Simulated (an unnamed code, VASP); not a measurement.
One calculation of AlGaN2, two programs

The input POSCAR:

```
AlGaN2
1.0
    3.1385264203      0.0000000000      0.0000000000
    0.0000000000      3.1385264203      0.0000000000
    0.0000000000      0.0000000000      4.6876981322
Al Ga N
1 1 2
Direct
    0.5000000000      0.5000000000      0.5000000000
    0.0000000000      0.0000000000      0.0000000000
    0.5000000000      0.0000000000      0.7398385191
    0.0000000000      0.5000000000      0.2601614809
```

INCAR.step1

```
SYSTEM = AlGaN2
PREC = Accurate
ENCUT = 1460
ISMEAR = 0
SIGMA = 0.02
LREAL = .FALSE.
LASPH = .TRUE.
NELM = 120
NBANDS = 21
GGA = PE
ALGO = Normal
EDIFF = 1E-5
LWAVE = .TRUE.
LCHARG = .FALSE.
GGA_COMPAT = .FALSE.
```

INCAR.step2

```
SYSTEM = AlGaN2
PREC = Accurate
ENCUT = 1460
EDIFF = 1E-6
ISMEAR = 0
SIGMA = 0.02
LREAL = .FALSE.
LASPH = .TRUE.
NELM = 120
ALGO = Normal
ISIF = 2
LWAVE = .FALSE.
LCHARG = .FALSE.
METAGGA = R2SCAN
LMIXTAU = .TRUE.
NBANDS = 21
ISTART = 1
GGA_COMPAT = .FALSE.
```

The input KPOINTS:

```
regular mesh
0
G
  8 8 6
  0 0 0
```

Input for the unnamed code:

```yaml
crystal:
  lattice:
    - [3.1385264203, 0.0, 0.0]
    - [0.0, 3.1385264203, 0.0]
    - [0.0, 0.0, 4.6876981322]
  atoms:
    - { symbol: Al, position: [0.5, 0.5, 0.5] }
    - { symbol: Ga, position: [0.0, 0.0, 0.0] }
    - { symbol: "N", position: [0.5, 0.0, 0.7398385191] }
    - { symbol: "N", position: [0.0, 0.5, 0.2601614809] }
basis:
  ecutwfc: 500
kpoints:
  mp_grid: { grid: [8, 8, 6] }
  band_path: { path: [VBM, CBM], npoints: 2 }
hamiltonian:
  xc: r2scan
scf:
  occupations: { method: gaussian, width: 0.02 }
output:
  forces: true
  stress: true
  eigenvalues: true
checkpoint:
  read: start.run
  write: ck
  compress: false
  write_wavefunctions: false
  write_every: 100000
```

Alike in both runs: task single point; functional r2SCAN; k mesh 8 × 8 × 6; occupations gaussian, width 0.02 eV; no spin polarisation.

|  | VASP | unnamed code |
| --- | --- | --- |
| version | VASP 6.6.1 | unnamed code |
| potentials or method | VASP PAW PBE potentials, release 64 (Al, Ga_d, N_h) | scalar-relativistic, plane waves, PAW |
| plane-wave cutoff (eV) | 1460 | 500 |
| valence electrons in the cell | 26 | 26 |

VASP gave:

| Item | Value |
| --- | --- |
| gap on the k mesh at the Fermi level (eV) | 2.83 |
| least direct gap on the mesh (eV) | 2.83 |
| pressure (GPa) | -10.5 |
| traceless stress, the component that is largest in VASP (GPa) | -6.14 |
| rms of the force components (eV/Å) | 0.035 |

Q: Estimate the unnamed code's values.

A: gap on the k mesh at the Fermi level (eV): 2.82; least direct gap on the mesh (eV): 2.82; pressure (GPa): -10.7; traceless stress, the component that is largest in VASP (GPa): -6.19; rms of the force components (eV/Å): 0.000.

VASP's potentials were made for PBE, not for r2SCAN. Atom by atom the forces differ by 0.035 eV/Å (rms over components).

Cost of the runs:

|  | unnamed code | VASP |
| --- | --- | --- |
| wall time | 15 s | not given |
| run on | 1 thread | 1 core |
| processor | Intel Xeon Platinum 8375C (Ice Lake) | Intel Xeon Platinum 8124M (Skylake/Cascade Lake) |
| launch command | `dft run input.yaml --threads 1 --pin off --max-ram 2560MiB --backend cpu --events-out ev --progress --plain --runs-dir out` | `mpirun -np 1 vasp_std > vasp.out` |

Each run was timed once on a host shared with other jobs, which can slow it. A time includes anything else that the run computed. The unnamed code was a development build.
